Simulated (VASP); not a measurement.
# CoPtO2 (R-3m) in VASP: a series of runs

The runs below take CoPtO2 through single point, with PBE.

All numbers are computed with VASP 6.6.1; they aren't measurements. Logs are shortened: lines on timing, memory, paths and dates and some standing lists are left out, and cuts for length are marked.

### Step 1. The cell of the first run

The structure is trigonal, space group R-3m (No. 166). The conventional cell has a = 2.806 Å, b = 2.806 Å, c = 17.782 Å, α = 90.00°, β = 90.00°, γ = 120.00°. Co (site symmetry -3m) has 6 O at 1.89 Å within 2.5 Å. Within 2.6 Å of Pt (site symmetry -3m) lie 2 O at 1.99 Å. O (site symmetry 3m) has 3 Co at 1.89 Å and 1 Pt at 1.99 Å and 3 O at 2.53 Å within 2.6 Å.

### Step 2. Single point, PBE (10.11 Å³/atom)

Input file INCAR:

```
PREC = Accurate
ENCUT = 520
EDIFF = 1E-6
ISMEAR = 0
SIGMA = 0.05
LREAL = F
LASPH = T
NELM = 80
ALGO = Normal
ISIF = 2
LWAVE = F
LCHARG = F
GGA = PE
NBANDS = 24
```

Input file KPOINTS:

```
regular mesh
0
Gamma
  14 14 14
```

Input file POSCAR:

```
CoPtO2
1.0
    1.4031814433      0.8101271840      5.9272541906
   -1.4031814433      0.8101271840      5.9272541906
    0.0000000000     -1.6202543680      5.9272541906
Co Pt O
1 1 2
Direct
    0.5000000000      0.5000000000      0.5000000000
    0.0000000000      0.0000000000      0.0000000000
    0.8880366199      0.8880366199      0.8880366199
    0.1119633801      0.1119633801      0.1119633801
```

Potentials or basis: VASP PAW PBE potentials, release 64 (Co, Pt, O).

Command:

```
> cat potpaw_PBE.64/Co/POTCAR potpaw_PBE.64/Pt/POTCAR potpaw_PBE.64/O/POTCAR > POTCAR
> mpirun -np 1 vasp_std > vasp.out
```

OUTCAR:

```text
PREC = Accurate
   ENCUT = 520
   EDIFF = 1E-6
   ISMEAR = 0
   LREAL = F
   LASPH = T
   NELM = 80
   ISIF = 2
   GGA = PE

 ion  position               nearest neighbor table
   1  0.500  0.500  0.500-   4 1.89   3 1.89   4 1.89   4 1.89   3 1.89   3 1.89
   2  0.000  0.000  0.000-   3 1.99   4 1.99
   3  0.888  0.888  0.888-   1 1.89   1 1.89   1 1.89   2 1.99
   4  0.112  0.112  0.112-   1 1.89   1 1.89   1 1.89   2 1.99

  LATTYP: Found a trigonal (rhomboedric) cell.
 ALAT       =     6.1447185824
 COS(alpha) =     0.8957073589

  Lattice vectors:

 A1 = (   1.4031814433,   0.8101271840,   5.9272541906)
 A2 = (  -1.4031814433,   0.8101271840,   5.9272541906)
 A3 = (   0.0000000000,  -1.6202543680,   5.9272541906)

Analysis of symmetry for initial positions (statically):
=====================================================================
 Subroutine PRICEL returns:
 Original cell was already a primitive cell.

 Routine SETGRP: Setting up the symmetry group for a
 trigonal (rhombohedral) supercell.

 Subroutine GETGRP returns: Found 12 space group operations
 (whereof 12 operations were pure point group operations)
 out of a pool of 12 trial point group operations.

The static configuration has the point symmetry D_3d.

Analysis of symmetry for dynamics (positions and initial velocities):
=====================================================================
 Subroutine PRICEL returns:
 Original cell was already a primitive cell.

 Routine SETGRP: Setting up the symmetry group for a
 trigonal (rhombohedral) supercell.

 Subroutine GETGRP returns: Found 12 space group operations
 (whereof 12 operations were pure point group operations)
 out of a pool of 12 trial point group operations.

The dynamic configuration has the point symmetry D_3d.

 Subroutine INISYM returns: Found 12 space group operations
 (whereof 12 operations are pure point group operations),
 and found     1 'primitive' translations

----------------------------------------------------------------------------------------

                                     Primitive cell

  volume of cell :      40.4270

  direct lattice vectors                    reciprocal lattice vectors
     1.403181443  0.810127184  5.927254191     0.356333105  0.205729014  0.056237395
    -1.403181443  0.810127184  5.927254191    -0.356333105  0.205729014  0.056237395
     0.000000000 -1.620254368  5.927254191     0.000000000 -0.411458028  0.056237395

  length of vectors
     6.144718582  6.144718582  6.144718582     0.415283461  0.415283461  0.415283461

  position of ions in fractional coordinates (direct lattice)
     0.500000000  0.500000000  0.500000000
     0.000000000  0.000000000  0.000000000
     0.888036620  0.888036620  0.888036620
     0.111963380  0.111963380  0.111963380

  ion indices of the primitive-cell ions
   primitive index   ion index
                 1           1
                 2           2
                 3           3
                 4           4

----------------------------------------------------------------------------------------

 KPOINTS: regular mesh

Automatic generation of k-mesh.
 Grid dimensions read from file:
 generate k-points for:   14   14   14

 Generating k-lattice:

  Cartesian coordinates                     Fractional coordinates (reciprocal lattice)
     0.025452365  0.014694930  0.004016957     0.071428571 -0.000000000 -0.000000000
    -0.025452365  0.014694930  0.004016957    -0.000000000  0.071428571 -0.000000000
     0.000000000 -0.029389859  0.004016957    -0.000000000 -0.000000000  0.071428571

  Length of vectors
     0.029663104  0.029663104  0.029663104

  Shift w.r.t. Gamma in fractional coordinates (k-lattice)
     0.000000000  0.000000000  0.000000000

 Subroutine IBZKPT returns following result:
 ===========================================

 Found    288 irreducible k-points:

 Following reciprocal coordinates:
            Coordinates               Weight
  0.000000  0.000000  0.000000      1.000000
  0.071429 -0.000000  0.000000      6.000000
  0.142857 -0.000000  0.000000      6.000000
  0.214286 -0.000000  0.000000      6.000000
  0.285714 -0.000000  0.000000      6.000000
  0.357143 -0.000000  0.000000      6.000000
[... 16 lines left out ...]
  0.214286  0.142857  0.000000     12.000000
  0.285714  0.142857  0.000000     12.000000
 [... further k-points ...]
   k-points           NKPTS =    288   k-points in BZ     NKDIM =    288   number of bands    NBANDS=     24
   number of dos      NEDOS =    301   number of ions     NIONS =      4
   total plane-waves  NPLWV = 110592
   dimension x,y,z NGX =    48 NGY =   48 NGZ =   48
   dimension x,y,z NGXF=    96 NGYF=   96 NGZF=   96
   ions per type =               1   1   2
   NGX,Y,Z   is equivalent  to a cutoff of  12.99, 12.99, 12.99 a.u.
   NGXF,Y,Z  is equivalent  to a cutoff of  25.97, 25.97, 25.97 a.u.
 SYSTEM =  unknown system
   PREC   = accura    normal or accurate (medium, high low for compatibility)
   ISTART =      0    job   : 0-new  1-cont  2-samecut
   ICHARG =      2    charge: 1-file 2-atom 10-const
   ISPIN  =      1    spin polarized calculation?
   LNONCOLLINEAR =      F non collinear calculations
   LSORBIT =      F    spin-orbit coupling
   LASPH  =      T    aspherical Exc in radial PAW
   ENCUT  =  520.0 eV  38.22 Ry    6.18 a.u.  11.43 11.43 11.43*2*pi/ulx,y,z
   NELM   =     80;   NELMIN=  2; NELMDL= -5     # of ELM steps
   EDIFF  = 0.1E-05   stopping-criterion for ELM
   LREAL  =      F    real-space projection
   EDIFFG = 0.1E-04   stopping-criterion for IOM
   NSW    =      0    number of steps for IOM
   IBRION =     -1    ionic relax: 0-MD 1-quasi-New 2-CG
   NFREE  =      0    steps in history (QN), initial steepest desc. (CG)
   ISIF   =      2    stress and relaxation
   ISYM   =      2    0-nonsym 1-usesym 2-fastsym
   POTIM  = 0.5000    time-step for ionic-motion
   TEBEG  =    0.0;   TEEND  =   0.0 temperature during run
   PSTRESS=    0.0 pullay stress
   NELECT =      31.0000    total number of electrons
   NUPDOWN=      -1.0000    fix difference up-down
   EMIN   =  10.00;   EMAX   =-10.00  energy-range for DOS
   EFERMI =   0.00;   METHOD = LEGACY
   ISMEAR =     0;   SIGMA  =   0.05  broadening in eV -4-tet -1-fermi 0-gaus
   EFERMI_NEDOS =   21; number of points for ismear=-14 and -15
   IALGO  =     38    algorithm
   IMIX   =      4    mixing-type and parameters
     AMIX     =   0.40;   BMIX     =  1.00
     AMIX_MAG =   1.60;   BMIX_MAG =  1.00
  volume/ion in A,a.u.               =      10.11        68.20
  Fermi-wavevector in a.u.,A,eV,Ry     =   1.498436  2.831633 30.549292  2.245310
  Thomas-Fermi vector in A             =   2.610195
   LORBIT       =      0    0 simple, 1 ext, 2 COOP (PROOUT), +10 PAW based schemes
   GGA     = PE    functional components
   LHFCALC =     F    Hartree Fock is set to
   AEXX    =    0.0000 exact exchange contribution
   IVDW    =     0    specifies the selected vdW correction
   LEPSILON=     F    determine dielectric tensor
   LRPA    =     F    only Hartree local field effects (RPA)
 non-spin polarized calculation
 Gauss-broadening in eV      SIGMA  =   0.05
  energy-cutoff  :      520.00
  volume of cell :       40.43
 maximum number of plane-waves:      1104
 NGX is ok and might be reduce to    48
   NGX = 23   NGY = 23   NGZ = 23

 number of electron      30.9999998 magnetization

 Free energy of the ion-electron system (eV)
  ---------------------------------------------------
  ext. energy  EPLUGINS =         0.00000000
  ---------------------------------------------------
  free energy    TOTEN  =       -26.40016499 eV

  energy without entropy =      -26.39891976  energy(sigma->0) =      -26.39954237

 E-fermi :   9.1701     XC(G=0): -12.7747

 val. band max:        9.1674679020   @ k =  -0.2143   0.2143   0.2143
 cond. band min:       9.1764330185   @ k =  -0.2143  -0.2857   0.1429
 fundamental gap:      0.0089651165
 Fermi energy:         9.1700919282

 k-point     1 :       0.0000    0.0000    0.0000
  band No.  band energies     occupation
      1     -12.7452      2.00000
      2     -10.8226      2.00000
      3      -0.8308      2.00000
      4       1.7497      2.00000
      5       2.4081      2.00000
      6       2.4081      2.00000
[... 16 lines left out ...]
     23      24.6397      0.00000
     24      26.5561      0.00000

 k-point     2 :       0.0714   -0.0000    0.0000
  band No.  band energies     occupation
      1     -12.6841      2.00000
      2     -10.8163      2.00000
      3      -0.7515      2.00000
      4       1.8995      2.00000
      5       2.2175      2.00000
      6       2.4365      2.00000
[... 16 lines left out ...]
     23      24.7873      0.00000
     24      25.8766      0.00000

 k-point     3 :       0.1429   -0.0000    0.0000
  band No.  band energies     occupation
      1     -12.5081      2.00000
      2     -10.7999      2.00000
      3      -0.5308      2.00000
      4       1.8220      2.00000
      5       2.3031      2.00000
      6       2.5163      2.00000
[... 16 lines left out ...]
     23      24.5584      0.00000
     24      24.8012      0.00000
[... 514 lines left out ...]
 k-point    23 :       0.2143    0.1429    0.0000
  band No.  band energies     occupation
      1     -12.3257      2.00000
      2     -10.8142      2.00000
      3      -0.2641      2.00000
      4       1.5896      2.00000
      5       2.5201      2.00000
      6       2.6684      2.00000
[... 16 lines left out ...]
     23      23.7661      0.00000
     24      24.2742      0.00000

 k-point    24 :       0.2857    0.1429    0.0000
  band No.  band energies     occupation
      1     -12.0697      2.00000
      2     -10.8043      2.00000
      3       0.0224      2.00000
      4       1.3684      2.00000
      5       2.4655      2.00000
      6       2.8690      2.00000
[... 16 lines left out ...]
     23      22.9846      0.00000
     24      23.5579      0.00000

 [... further k-points ...]

------------------------ aborting loop because EDIFF is reached ----------------------------------------

  FORCE on cell =-STRESS in cart. coord.  units (eV):
  Direction    XX          YY          ZZ          XY          YZ          ZX
  --------------------------------------------------------------------------------------
  -------------------------------------------------------------------------------------
  Total        2.5553567      2.5553567      2.7075223      0.0000000     -0.0000000      0.0000000
  in kB      101.2722084    101.2722084    107.3027335      0.0000000     -0.0000000      0.0000000
  external PRESSURE =     103.2823835 kB  Pullay stress =       0.0000000 kB

 VOLUME and BASIS-vectors are now :
 -----------------------------------------------------------------------------
  energy-cutoff  :      520.00
  volume of cell :       40.43
      direct lattice vectors                 reciprocal lattice vectors
     1.403181443  0.810127184  5.927254191     0.356333105  0.205729014  0.056237395
    -1.403181443  0.810127184  5.927254191    -0.356333105  0.205729014  0.056237395
     0.000000000 -1.620254368  5.927254191     0.000000000 -0.411458028  0.056237395

 POSITION                                       TOTAL-FORCE (eV/Angst)
 -----------------------------------------------------------------------------------
      0.00000      0.00000      8.89088         0.000000      0.000000      0.000000
      0.00000      0.00000      0.00000         0.000000     -0.000000     -0.000000
      0.00000      0.00000     15.79086         0.000000      0.000000      0.016195
      0.00000      0.00000      1.99091         0.000000     -0.000000     -0.016195
 -----------------------------------------------------------------------------------
    total drift:                               -0.000000     -0.000000     -0.000000

  FREE ENERGIE OF THE ION-ELECTRON SYSTEM (eV)
  ---------------------------------------------------
  free  energy   TOTEN  =       -26.4001649928 eV

  energy  without entropy=      -26.3989197569  energy(sigma->0) =      -26.39954237
```

Run time: 9.3 min. Hardware: 1 thread of Intel Xeon 6975P-C (Granite Rapids), shared host; peak memory 0.54 GiB.

Results:

| Quantity | Value |
| --- | --- |
| Free energy | -26.4002 eV |
| Pressure | 10.3 GPa |
| Largest force | 0.016 eV/Å |
| Band gap on the k mesh | zero (an odd number of electrons rules out a gap without spin polarisation) |

Forces on the atoms (eV/Å):
```
Co   0.000  0.000  0.000
Pt   0.000  0.000  0.000
O    0.000  0.000  0.016
O    0.000  0.000 -0.016
```

Stress tensor (GPa, compression positive):
```
10.13  0.00  0.00
 0.00 10.13  0.00
 0.00  0.00 10.73
```

Caveat: the cell stands under pressure; spin-orbit coupling is left out, which moves the levels of the heavy elements; an odd number of electrons without spin polarisation forces a metal; a magnetic or distorted state may lie lower; the run has no spin polarisation; semilocal functionals often make such compounds metallic where correlation or magnetic order opens a gap, which also shifts bond lengths.

(Continued in part 2 of 2.)
